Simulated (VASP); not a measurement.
# CoSn (P6/mmm) in VASP: notebook

Runs on CoSn. Level: PBEsol. Tasks: single point, relaxation of shape and atoms at fixed volume.

Everything below comes from runs of VASP 6.6.1. Logs are shortened: lines on timing, memory, paths and dates and some standing lists are left out, and cuts for length are marked.

## (1) The cell of the first run

It takes space group P6/mmm (No. 191, hexagonal). Conventional cell: a = 5.220 Å, b = 5.220 Å, c = 4.168 Å, α = 90.00°, β = 90.00°, γ = 120.00°. Co (site symmetry mmm) has 6 Sn at 2.57 to 2.61 Å and 4 Co at 2.61 Å within 3.4 Å. Within 3.4 Å of Sn (site symmetry -6m2) lie 6 Co at 2.57 Å and 3 Sn at 3.01 Å. Within 3.4 Å of Sn (site symmetry 6/mmm) lie 6 Co at 2.61 Å.

## (2) Single point, PBEsol

Input file INCAR:

```
SYSTEM = CoSn
  PREC = Accurate
  ENCUT = 520
  EDIFF = 1E-6
  ISMEAR = 0
  SIGMA = 0.1
  LREAL = .FALSE.
  LASPH = .TRUE.
  NELM = 60
  ALGO = Fast
  ISIF = 2
  LWAVE = .FALSE.
  LCHARG = .FALSE.
  GGA = PS
  NBANDS = 81
```

Input file KPOINTS:

```
Automatic mesh
0
G
  12 12 6
  0 0 0
```

Input file POSCAR:

```
CoSn
1.0
    2.6098579102     -4.5204065011      0.0000000000
   -5.2197158205      0.0000000000      0.0000000000
    0.0000000000      0.0000000000     -8.3369437725
Co Sn
6 6
Direct
    0.5000000000      0.0000000000      0.5000000000
    0.5000000000      0.0000000000      0.0000000000
    0.5000000000      0.5000000000      0.5000000000
    0.5000000000      0.5000000000      0.0000000000
    0.0000000000      0.5000000000      0.0000000000
    0.0000000000      0.5000000000      0.5000000000
    0.6666666667      0.3333333333      0.2500000000
    0.6666666667      0.3333333333      0.7500000000
    0.3333333333      0.6666666667      0.2500000000
    0.3333333333      0.6666666667      0.7500000000
    0.0000000000      0.0000000000      0.5000000000
    0.0000000000      0.0000000000      1.0000000000
```

Potentials or basis: VASP PAW PBE potentials, release 64 (Co, Sn_d).

Started as:

```sh
> cat potpaw_PBE.64/Co/POTCAR potpaw_PBE.64/Sn_d/POTCAR > POTCAR
> mpirun -np 1 vasp_std > vasp.out
```

OUTCAR:

```text
SYSTEM = CoSn
   PREC = Accurate
   ENCUT = 520
   EDIFF = 1E-6
   ISMEAR = 0
   LREAL = .FALSE.
   LASPH = .TRUE.
   NELM = 60
   ISIF = 2
   GGA = PS

 ion  position               nearest neighbor table
   1  0.500  0.000  0.500-   7 2.57   8 2.57   9 2.57  10 2.57  11 2.61  11 2.61   3 2.61   3 2.61
                             6 2.61   6 2.61
   2  0.500  0.000  0.000-   7 2.57   8 2.57   9 2.57  10 2.57  12 2.61  12 2.61   4 2.61   4 2.61
                             5 2.61   5 2.61
   3  0.500  0.500  0.500-   7 2.57   8 2.57   9 2.57  10 2.57   6 2.61   6 2.61   1 2.61   1 2.61
                            11 2.61  11 2.61
   4  0.500  0.500  0.000-   7 2.57   8 2.57   9 2.57  10 2.57   5 2.61   5 2.61   2 2.61   2 2.61
                            12 2.61  12 2.61
   5  0.000  0.500  0.000-   7 2.57   8 2.57   9 2.57  10 2.57   4 2.61   4 2.61  12 2.61  12 2.61
                             2 2.61   2 2.61
   6  0.000  0.500  0.500-   7 2.57   8 2.57   9 2.57  10 2.57   3 2.61   3 2.61  11 2.61  11 2.61
                             1 2.61   1 2.61
   7  0.667  0.333  0.250-   5 2.57   6 2.57   1 2.57   2 2.57   3 2.57   4 2.57   9 3.01   9 3.01
                             9 3.01  12 3.66  11 3.66  11 3.66  12 3.66  11 3.66  12 3.66
   8  0.667  0.333  0.750-   5 2.57   6 2.57   1 2.57   2 2.57   3 2.57   4 2.57  10 3.01  10 3.01
                            10 3.01  12 3.66  11 3.66  11 3.66  12 3.66  11 3.66  12 3.66
   9  0.333  0.667  0.250-   5 2.57   6 2.57   1 2.57   2 2.57   3 2.57   4 2.57   7 3.01   7 3.01
                             7 3.01  12 3.66  11 3.66  12 3.66  11 3.66  12 3.66  11 3.66
  10  0.333  0.667  0.750-   5 2.57   6 2.57   1 2.57   2 2.57   3 2.57   4 2.57   8 3.01   8 3.01
                             8 3.01  12 3.66  11 3.66  12 3.66  11 3.66  12 3.66  11 3.66
  11  0.000  0.000  0.500-   1 2.61   1 2.61   6 2.61   6 2.61   3 2.61   3 2.61  10 3.66   7 3.66
                             8 3.66   9 3.66   7 3.66   9 3.66  10 3.66   8 3.66   9 3.66  10 3.66
  12  0.000  0.000  0.000-   2 2.61   2 2.61   5 2.61   5 2.61   4 2.61   4 2.61  10 3.66   7 3.66
                             8 3.66   9 3.66   7 3.66   9 3.66  10 3.66   8 3.66   9 3.66  10 3.66

  LATTYP: Found a hexagonal cell.
 ALAT       =     5.2197158205
 C/A-ratio  =     1.5972026178

  Lattice vectors:

 A1 = (   2.6098579102,  -4.5204065011,   0.0000000000)
 A2 = (  -5.2197158205,   0.0000000000,   0.0000000000)
 A3 = (   0.0000000000,   0.0000000000,  -8.3369437725)

Analysis of symmetry for initial positions (statically):
=====================================================================
 Subroutine PRICEL returns following result:

  LATTYP: Found a hexagonal cell.
 ALAT       =     5.2197158205
 C/A-ratio  =     0.7986013089

  Lattice vectors:

 A1 = (   2.6098579102,  -4.5204065011,   0.0000000000)
 A2 = (  -5.2197158205,   0.0000000000,   0.0000000000)
 A3 = (   0.0000000000,   0.0000000000,  -4.1684718862)

   2 primitive cells build up your supercell.

 Routine SETGRP: Setting up the symmetry group for a
 hexagonal supercell.

 Subroutine GETGRP returns: Found 24 space group operations
 (whereof 24 operations were pure point group operations)
 out of a pool of 24 trial point group operations.

The static configuration has the point symmetry D_6h.

Analysis of symmetry for dynamics (positions and initial velocities):
=====================================================================
 Subroutine PRICEL returns following result:

  LATTYP: Found a hexagonal cell.
 ALAT       =     5.2197158205
 C/A-ratio  =     0.7986013089

  Lattice vectors:

 A1 = (   2.6098579102,  -4.5204065011,   0.0000000000)
 A2 = (  -5.2197158205,   0.0000000000,   0.0000000000)
 A3 = (   0.0000000000,   0.0000000000,  -4.1684718862)

   2 primitive cells build up your supercell.

 Routine SETGRP: Setting up the symmetry group for a
 hexagonal supercell.

 Subroutine GETGRP returns: Found 24 space group operations
 (whereof 24 operations were pure point group operations)
 out of a pool of 24 trial point group operations.

The dynamic configuration has the point symmetry D_6h.

 Subroutine INISYM returns: Found 24 space group operations
 (whereof 24 operations are pure point group operations),
 and found     2 'primitive' translations

----------------------------------------------------------------------------------------

[... 32 lines left out ...]

Automatic generation of k-mesh.
 Grid dimensions read from file:
 generate k-points for:   12   12    6

 Generating k-lattice:

  Cartesian coordinates                     Fractional coordinates (reciprocal lattice)
     0.000000000 -0.018434920  0.000000000     0.083333333  0.000000000  0.000000000
    -0.015965109 -0.009217460  0.000000000    -0.000000000  0.083333333  0.000000000
     0.000000000  0.000000000 -0.019991339     0.000000000  0.000000000  0.166666667

  Length of vectors
     0.018434920  0.018434920  0.019991339

  Shift w.r.t. Gamma in fractional coordinates (k-lattice)
     0.000000000  0.000000000  0.000000000

 Subroutine IBZKPT returns following result:
 ===========================================

 Found     76 irreducible k-points:

 Following reciprocal coordinates:
            Coordinates               Weight
  0.000000  0.000000  0.000000      1.000000
  0.083333  0.000000  0.000000      6.000000
  0.166667  0.000000  0.000000      6.000000
  0.250000  0.000000  0.000000      6.000000
  0.333333  0.000000  0.000000      6.000000
  0.416667  0.000000  0.000000      6.000000
[... 16 lines left out ...]
  0.250000  0.000000  0.166667     12.000000
  0.333333  0.000000  0.166667     12.000000
 [... further k-points ...]
   k-points           NKPTS =     76   k-points in BZ     NKDIM =     76   number of bands    NBANDS=     81
   number of dos      NEDOS =    301   number of ions     NIONS =     12
   total plane-waves  NPLWV = 102400
   dimension x,y,z NGX =    40 NGY =   40 NGZ =   64
   dimension x,y,z NGXF=    80 NGYF=   80 NGZF=  128
   ions per type =               6   6
   NGX,Y,Z   is equivalent  to a cutoff of  12.74, 12.74, 12.76 a.u.
   NGXF,Y,Z  is equivalent  to a cutoff of  25.48, 25.48, 25.52 a.u.
 SYSTEM =  CoSn
   PREC   = accura    normal or accurate (medium, high low for compatibility)
   ISTART =      0    job   : 0-new  1-cont  2-samecut
   ICHARG =      2    charge: 1-file 2-atom 10-const
   ISPIN  =      1    spin polarized calculation?
   LNONCOLLINEAR =      F non collinear calculations
   LSORBIT =      F    spin-orbit coupling
   LASPH  =      T    aspherical Exc in radial PAW
   ENCUT  =  520.0 eV  38.22 Ry    6.18 a.u.   9.71  9.71 15.50*2*pi/ulx,y,z
   NELM   =     60;   NELMIN=  2; NELMDL= -5     # of ELM steps
   EDIFF  = 0.1E-05   stopping-criterion for ELM
   LREAL  =      F    real-space projection
   EDIFFG = 0.1E-04   stopping-criterion for IOM
   NSW    =      0    number of steps for IOM
   IBRION =     -1    ionic relax: 0-MD 1-quasi-New 2-CG
   NFREE  =      0    steps in history (QN), initial steepest desc. (CG)
   ISIF   =      2    stress and relaxation
   ISYM   =      2    0-nonsym 1-usesym 2-fastsym
   POTIM  = 0.5000    time-step for ionic-motion
   TEBEG  =    0.0;   TEEND  =   0.0 temperature during run
   PSTRESS=    0.0 pullay stress
   NELECT =     138.0000    total number of electrons
   NUPDOWN=      -1.0000    fix difference up-down
   EMIN   =  10.00;   EMAX   =-10.00  energy-range for DOS
   EFERMI =   0.00;   METHOD = LEGACY
   ISMEAR =     0;   SIGMA  =   0.10  broadening in eV -4-tet -1-fermi 0-gaus
   EFERMI_NEDOS =   21; number of points for ismear=-14 and -15
   IALGO  =     68    algorithm
   IMIX   =      4    mixing-type and parameters
     AMIX     =   0.40;   BMIX     =  1.00
     AMIX_MAG =   1.60;   BMIX_MAG =  1.00
  volume/ion in A,a.u.               =      16.39       110.62
  Fermi-wavevector in a.u.,A,eV,Ry     =   1.454646  2.748883 28.789878  2.115996
  Thomas-Fermi vector in A             =   2.571773
   LORBIT       =      0    0 simple, 1 ext, 2 COOP (PROOUT), +10 PAW based schemes
   GGA     = PS    functional components
   LHFCALC =     F    Hartree Fock is set to
   AEXX    =    0.0000 exact exchange contribution
   IVDW    =     0    specifies the selected vdW correction
   LEPSILON=     F    determine dielectric tensor
   LRPA    =     F    only Hartree local field effects (RPA)
 non-spin polarized calculation
 RMM-DIIS sequential band-by-band and
 Gauss-broadening in eV      SIGMA  =   0.10
  energy-cutoff  :      520.00
  volume of cell :      196.71
 maximum number of plane-waves:      5348
 NGX is ok and might be reduce to    40
   NGX = 19   NGY = 19   NGZ = 31

 number of electron     137.9999989 magnetization

 Free energy of the ion-electron system (eV)
  ---------------------------------------------------
  ext. energy  EPLUGINS =         0.00000000
  ---------------------------------------------------
  free energy    TOTEN  =       -73.94003857 eV

  energy without entropy =      -73.90638451  energy(sigma->0) =      -73.92321154

 E-fermi :  10.2022     XC(G=0): -12.0956

 val. band max:       10.1979254387   @ k =   0.0833   0.0000   0.1667
 cond. band min:      10.2054390841   @ k =   0.0833   0.0833   0.3333
 fundamental gap:      0.0075136454
 Fermi energy:        10.2022335036

 k-point     1 :       0.0000    0.0000    0.0000
  band No.  band energies     occupation
      1     -11.1935      2.00000
      2     -11.1720      2.00000
      3     -11.0957      2.00000
      4     -11.0957      2.00000
      5     -11.0927      2.00000
      6     -11.0927      2.00000
[... 2005 lines left out ...]
     80      14.2661      0.00000
     81      14.7018      0.00000

 [... further k-points ...]
[... 5 lines left out ...]
  --------------------------------------------------------------------------------------
  -------------------------------------------------------------------------------------
  Total       -0.1690001     -0.1690001     -0.2263317     -0.0000000      0.0000000     -0.0000000
  in kB       -1.3764684     -1.3764684     -1.8434215     -0.0000000      0.0000000     -0.0000000
  external PRESSURE =      -1.5321194 kB  Pullay stress =       0.0000000 kB

 VOLUME and BASIS-vectors are now :
 -----------------------------------------------------------------------------
  energy-cutoff  :      520.00
  volume of cell :      196.71
      direct lattice vectors                 reciprocal lattice vectors
     2.609857910 -4.520406501  0.000000000     0.000000000 -0.221219043  0.000000000
    -5.219715821  0.000000000  0.000000000    -0.191581311 -0.110609521  0.000000000
     0.000000000  0.000000000 -8.336943772     0.000000000  0.000000000 -0.119948032

 POSITION                                       TOTAL-FORCE (eV/Angst)
 -----------------------------------------------------------------------------------
      1.30493     -2.26020     -4.16847        -0.000000     -0.000000     -0.000000
      1.30493     -2.26020      0.00000        -0.000000     -0.000000     -0.000000
     -1.30493     -2.26020     -4.16847        -0.000000     -0.000000     -0.000000
     -1.30493     -2.26020      0.00000        -0.000000     -0.000000     -0.000000
     -2.60986      0.00000      0.00000        -0.000000     -0.000000     -0.000000
     -2.60986      0.00000     -4.16847        -0.000000     -0.000000     -0.000000
      0.00000     -3.01360     -2.08424         0.000000      0.000000      0.000000
      0.00000     -3.01360     -6.25271        -0.000000      0.000000     -0.000000
     -2.60986     -1.50680     -2.08424        -0.000000      0.000000      0.000000
     -2.60986     -1.50680     -6.25271        -0.000000     -0.000000      0.000000
      0.00000      0.00000     -4.16847        -0.000000     -0.000000     -0.000000
      0.00000      0.00000      0.00000        -0.000000     -0.000000     -0.000000
 -----------------------------------------------------------------------------------
    total drift:                               -0.000000      0.000000     -0.000000

  FREE ENERGIE OF THE ION-ELECTRON SYSTEM (eV)
  ---------------------------------------------------
  free  energy   TOTEN  =       -73.9400385719 eV

  energy  without entropy=      -73.9063845052  energy(sigma->0) =      -73.92321154
```

Run time: 40 min. Hardware: 1 thread of Oxide Virtual Turin-like, shared host; peak memory 0.88 GiB.

Results:

```yaml
Free_energy: -73.9400 eV
Pressure: -0.2 GPa
Band_gap_on_the_k_mesh: zero (bands 69 and 70 overlap by 0.93 eV)
```

Levels at points of the mesh, in eV from the Fermi level:
```tsv
k point	band 66	band 67	band 68	band 69	band 70	band 71	band 72	band 73
(0.00, 0.00, 0.00)	-0.45	-0.42	-0.42	-0.41	-0.41	-0.19	0.51	0.52
(0.50, 0.00, 0.00)	-0.45	-0.44	-0.42	-0.13	0.42	0.74	1.04	1.30
(0.00, 0.00, 0.50)	-0.45	-0.45	-0.45	0.46	0.46	0.51	0.51	0.55
(0.50, 0.00, 0.50)	-0.44	-0.43	-0.43	0.03	0.03	0.49	0.49	1.74
```

Caveat: the PAW data sets were made with another functional, which shifts forces and pressure a little; spin-orbit coupling is left out, which moves the levels of the heavy elements; the run has no spin polarisation. Spin polarisation is off, so any magnetic state and its effect on volume and gap are missing.

[end of part 1 of 2]
